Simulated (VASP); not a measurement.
# Sn (Im-3m) in VASP: a series of runs

The runs below take Sn through single point, relaxation of cell and atoms, with LDA.

All numbers are computed with VASP 6.6.1; they aren't measurements. Logs are shortened: lines on timing, memory, paths and dates and some standing lists are left out, and cuts for length are marked.

## 1. The cell of the first run

Symmetry: Im-3m, No. 229, cubic system. Conventional cell: a = 3.461 Å, b = 3.461 Å, c = 3.461 Å, α = 90.00°, β = 90.00°, γ = 90.00°. Sn (site symmetry m-3m) has 14 Sn at 3.00 to 3.46 Å within 3.9 Å.

This isn't the form of Sn at room conditions, which is tetragonal (white tin).

## 2. Single point, LDA

Input file INCAR:

```
SYSTEM = Sn
PREC = Accurate
ENCUT = 500
EDIFF = 1E-6
ISMEAR = -1
SIGMA = 0.1
LREAL = .FALSE.
LASPH = .TRUE.
NELM = 120
ALGO = Normal
ISIF = 2
LWAVE = .FALSE.
LCHARG = .FALSE.
GGA = CA
NBANDS = 13
GGA_COMPAT = .FALSE.
```

Input file KPOINTS:

```
regular mesh
0
G
  12 12 12
  0 0 0
```

Input file POSCAR:

```
Sn
1.0
   -1.7306560607      1.7306560607      1.7306560607
    1.7306560607     -1.7306560607      1.7306560607
    1.7306560607      1.7306560607     -1.7306560607
Sn
1
Direct
    0.0000000000      0.0000000000      0.0000000000
```

Potentials or basis: VASP PAW LDA potentials, release 64 (Sn_d).

Launch:

```sh
cat potpaw_LDA.64/Sn_d/POTCAR > POTCAR
mpirun -np 1 vasp_std > vasp.out
```

OUTCAR:

```text
SYSTEM = Sn
   PREC = Accurate
   ENCUT = 500
   EDIFF = 1E-6
   ISMEAR = -1
   LREAL = .FALSE.
   LASPH = .TRUE.
   NELM = 120
   ISIF = 2
   GGA = CA

 ion  position               nearest neighbor table
   1  0.000  0.000  0.000-

  LATTYP: Found a body centered cubic cell.
 ALAT       =     3.4613121214

  Lattice vectors:

 A1 = (  -1.7306560607,   1.7306560607,   1.7306560607)
 A2 = (   1.7306560607,  -1.7306560607,   1.7306560607)
 A3 = (   1.7306560607,   1.7306560607,  -1.7306560607)

Analysis of symmetry for initial positions (statically):
=====================================================================
 Subroutine PRICEL returns:
 Original cell was already a primitive cell.

 Routine SETGRP: Setting up the symmetry group for a
 body centered cubic supercell.

 Subroutine GETGRP returns: Found 48 space group operations
 (whereof 48 operations were pure point group operations)
 out of a pool of 48 trial point group operations.

The static configuration has the point symmetry O_h .

Analysis of symmetry for dynamics (positions and initial velocities):
=====================================================================
 Subroutine PRICEL returns:
 Original cell was already a primitive cell.

 Routine SETGRP: Setting up the symmetry group for a
 body centered cubic supercell.

 Subroutine GETGRP returns: Found 48 space group operations
 (whereof 48 operations were pure point group operations)
 out of a pool of 48 trial point group operations.

The dynamic configuration has the point symmetry O_h .

 Subroutine INISYM returns: Found 48 space group operations
 (whereof 48 operations are pure point group operations),
 and found     1 'primitive' translations

----------------------------------------------------------------------------------------

                                     Primitive cell

  volume of cell :      20.7344

  direct lattice vectors                    reciprocal lattice vectors
    -1.730656061  1.730656061  1.730656061     0.000000000  0.288907780  0.288907780
     1.730656061 -1.730656061  1.730656061     0.288907780  0.000000000  0.288907780
     1.730656061  1.730656061 -1.730656061     0.288907780  0.288907780  0.000000000

  length of vectors
     2.997584228  2.997584228  2.997584228     0.408577300  0.408577300  0.408577300

  position of ions in fractional coordinates (direct lattice)
     0.000000000  0.000000000  0.000000000

  ion indices of the primitive-cell ions
   primitive index   ion index
                 1           1

----------------------------------------------------------------------------------------

 KPOINTS: regular mesh

Automatic generation of k-mesh.
 Grid dimensions read from file:
 generate k-points for:   12   12   12

 Generating k-lattice:

  Cartesian coordinates                     Fractional coordinates (reciprocal lattice)
     0.000000000  0.024075648  0.024075648     0.083333333  0.000000000  0.000000000
     0.024075648  0.000000000  0.024075648     0.000000000  0.083333333  0.000000000
     0.024075648  0.024075648  0.000000000     0.000000000  0.000000000  0.083333333

  Length of vectors
     0.034048108  0.034048108  0.034048108

  Shift w.r.t. Gamma in fractional coordinates (k-lattice)
     0.000000000  0.000000000  0.000000000

 Subroutine IBZKPT returns following result:
 ===========================================

 Found     72 irreducible k-points:

 Following reciprocal coordinates:
            Coordinates               Weight
  0.000000  0.000000  0.000000      1.000000
  0.083333  0.000000  0.000000     12.000000
  0.166667  0.000000  0.000000     12.000000
  0.250000  0.000000  0.000000     12.000000
  0.333333  0.000000  0.000000     12.000000
  0.416667  0.000000  0.000000     12.000000
[... 16 lines left out ...]
  0.333333  0.083333  0.083333     24.000000
  0.416667  0.083333  0.083333     12.000000
 [... further k-points ...]
   k-points           NKPTS =     72   k-points in BZ     NKDIM =     72   number of bands    NBANDS=     13
   number of dos      NEDOS =    301   number of ions     NIONS =      1
   total plane-waves  NPLWV =  13824
   dimension x,y,z NGX =    24 NGY =   24 NGZ =   24
   dimension x,y,z NGXF=    48 NGYF=   48 NGZF=   48
   ions per type =               1
   NGX,Y,Z   is equivalent  to a cutoff of  13.31, 13.31, 13.31 a.u.
   NGXF,Y,Z  is equivalent  to a cutoff of  26.62, 26.62, 26.62 a.u.
 SYSTEM =  Sn
   PREC   = accura    normal or accurate (medium, high low for compatibility)
   ISTART =      0    job   : 0-new  1-cont  2-samecut
   ICHARG =      2    charge: 1-file 2-atom 10-const
   ISPIN  =      1    spin polarized calculation?
   LNONCOLLINEAR =      F non collinear calculations
   LSORBIT =      F    spin-orbit coupling
   LASPH  =      T    aspherical Exc in radial PAW
   ENCUT  =  500.0 eV  36.75 Ry    6.06 a.u.   5.47  5.47  5.47*2*pi/ulx,y,z
   NELM   =    120;   NELMIN=  2; NELMDL= -5     # of ELM steps
   EDIFF  = 0.1E-05   stopping-criterion for ELM
   LREAL  =      F    real-space projection
   EDIFFG = 0.1E-04   stopping-criterion for IOM
   NSW    =      0    number of steps for IOM
   IBRION =     -1    ionic relax: 0-MD 1-quasi-New 2-CG
   NFREE  =      0    steps in history (QN), initial steepest desc. (CG)
   ISIF   =      2    stress and relaxation
   ISYM   =      2    0-nonsym 1-usesym 2-fastsym
   POTIM  = 0.5000    time-step for ionic-motion
   TEBEG  =    0.0;   TEEND  =   0.0 temperature during run
   PSTRESS=    0.0 pullay stress
   NELECT =      14.0000    total number of electrons
   NUPDOWN=      -1.0000    fix difference up-down
   EMIN   =  10.00;   EMAX   =-10.00  energy-range for DOS
   EFERMI =   0.00;   METHOD = LEGACY
   ISMEAR =    -1;   SIGMA  =   0.10  broadening in eV -4-tet -1-fermi 0-gaus
   EFERMI_NEDOS =   21; number of points for ismear=-14 and -15
   IALGO  =     38    algorithm
   IMIX   =      4    mixing-type and parameters
     AMIX     =   0.40;   BMIX     =  1.00
     AMIX_MAG =   1.60;   BMIX_MAG =  1.00
  volume/ion in A,a.u.               =      20.73       139.92
  Fermi-wavevector in a.u.,A,eV,Ry     =   1.436217  2.714057 28.065001  2.062719
  Thomas-Fermi vector in A             =   2.555430
   LORBIT       =      0    0 simple, 1 ext, 2 COOP (PROOUT), +10 PAW based schemes
   GGA     = CA    functional components
   LHFCALC =     F    Hartree Fock is set to
   AEXX    =    0.0000 exact exchange contribution
   IVDW    =     0    specifies the selected vdW correction
   LEPSILON=     F    determine dielectric tensor
   LRPA    =     F    only Hartree local field effects (RPA)
 non-spin polarized calculation
  energy-cutoff  :      500.00
  volume of cell :       20.73
 maximum number of plane-waves:       543
 NGX is ok and might be reduce to    24

 number of electron      14.0000006 magnetization

 Free energy of the ion-electron system (eV)
  ---------------------------------------------------
  ext. energy  EPLUGINS =         0.00000000
  ---------------------------------------------------
  free energy    TOTEN  =        -4.21143993 eV

  energy without entropy =       -4.20169796  energy(sigma->0) =       -4.20656895

 E-fermi :  11.5545     XC(G=0): -11.9427

 val. band max:       11.5430988505   @ k =   0.2500   0.2500   0.1667
 cond. band min:      11.6087629356   @ k =   0.5000   0.5000   0.3333
 fundamental gap:      0.0656640851
 Fermi energy:        11.5544541239

 k-point     1 :       0.0000    0.0000    0.0000
  band No.  band energies     occupation
      1     -10.1873      2.00000
      2     -10.1873      2.00000
      3     -10.1873      2.00000
      4      -9.8785      2.00000
      5      -9.8785      2.00000
      6      -1.7952      2.00000
      7      22.2575      0.00000
      8      22.2575      0.00000
      9      22.2575      0.00000
     10      24.2099      0.00000
     11      24.2099      0.00000
     12      24.2099      0.00000
     13      26.6553      0.00000

 k-point     2 :       0.0833    0.0000    0.0000
  band No.  band energies     occupation
      1     -10.1950      2.00000
      2     -10.1787      2.00000
      3     -10.1553      2.00000
      4      -9.8870      2.00000
      5      -9.8791      2.00000
      6      -1.6062      2.00000
      7      20.4170      0.00000
      8      21.3541      0.00000
      9      21.7963      0.00000
     10      23.3584      0.00000
     11      23.6251      0.00000
     12      24.1031      0.00000
     13      27.2602      0.00000

 k-point     3 :       0.1667    0.0000    0.0000
  band No.  band energies     occupation
      1     -10.2162      2.00000
      2     -10.1603      2.00000
      3     -10.0669      2.00000
      4      -9.9066      2.00000
      5      -9.8805      2.00000
      6      -1.0351      2.00000
      7      17.0570      0.00000
      8      19.7578      0.00000
      9      20.6663      0.00000
     10      22.6427      0.00000
     11      22.7253      0.00000
     12      24.5185      0.00000
     13      27.7559      0.00000
[... 305 lines left out ...]
 k-point    23 :       0.3333    0.0833    0.0833
  band No.  band energies     occupation
      1     -10.2705      2.00000
      2     -10.1614      2.00000
      3      -9.8999      2.00000
      4      -9.8845      2.00000
      5      -9.7690      2.00000
      6       3.3920      2.00000
      7       8.0872      2.00000
      8      14.1463      0.00000
      9      15.4735      0.00000
     10      24.1165      0.00000
     11      24.3178      0.00000
     12      28.8866      0.00000
     13      29.2612      0.00000

 k-point    24 :       0.4167    0.0833    0.0833
  band No.  band energies     occupation
      1     -10.2767      2.00000
      2     -10.1632      2.00000
      3      -9.8925      2.00000
      4      -9.8842      2.00000
      5      -9.7486      2.00000
      6       5.0644      2.00000
      7       6.0698      2.00000
      8      13.9174      0.00000
      9      15.2995      0.00000
     10      23.9884      0.00000
     11      24.2216      0.00000
     12      29.4293      0.00000
     13      29.8804      0.00000

 [... further k-points ...]

------------------------ aborting loop because EDIFF is reached ----------------------------------------

  FORCE on cell =-STRESS in cart. coord.  units (eV):
  Direction    XX          YY          ZZ          XY          YZ          ZX
  --------------------------------------------------------------------------------------
  -------------------------------------------------------------------------------------
  Total        2.6134558      2.6134558      2.6134558     -0.0000000     -0.0000000     -0.0000000
  in kB      201.9451619    201.9451619    201.9451619     -0.0000000     -0.0000000     -0.0000000
  external PRESSURE =     201.9451619 kB  Pullay stress =       0.0000000 kB

 VOLUME and BASIS-vectors are now :
 -----------------------------------------------------------------------------
  energy-cutoff  :      500.00
  volume of cell :       20.73
      direct lattice vectors                 reciprocal lattice vectors
    -1.730656061  1.730656061  1.730656061     0.000000000  0.288907780  0.288907780
     1.730656061 -1.730656061  1.730656061     0.288907780  0.000000000  0.288907780
     1.730656061  1.730656061 -1.730656061     0.288907780  0.288907780  0.000000000

 POSITION                                       TOTAL-FORCE (eV/Angst)
 -----------------------------------------------------------------------------------
      0.00000      0.00000      0.00000         0.000000      0.000000      0.000000
 -----------------------------------------------------------------------------------
    total drift:                                0.000000      0.000000      0.000000

  FREE ENERGIE OF THE ION-ELECTRON SYSTEM (eV)
  ---------------------------------------------------
  free  energy   TOTEN  =        -4.2114399254 eV

  energy  without entropy=       -4.2016979649  energy(sigma->0) =       -4.20656895
```

Run time: 7.7 s. Hardware: 1 thread of Intel Xeon (Emerald Rapids), shared host; peak memory 0.13 GiB.

Results:

```yaml
Free_energy: -4.2114 eV
Pressure: 20.2 GPa
Band_gap_on_the_k_mesh: zero (bands 7 and 8 overlap by 14.09 eV)
```

Caveat: the cell stands under pressure; spin-orbit coupling is left out, which moves the levels of the heavy elements.

[end of part 1 of 2]

The gap in the log of VASP goes by the Fermi energy; the results here count the filled bands.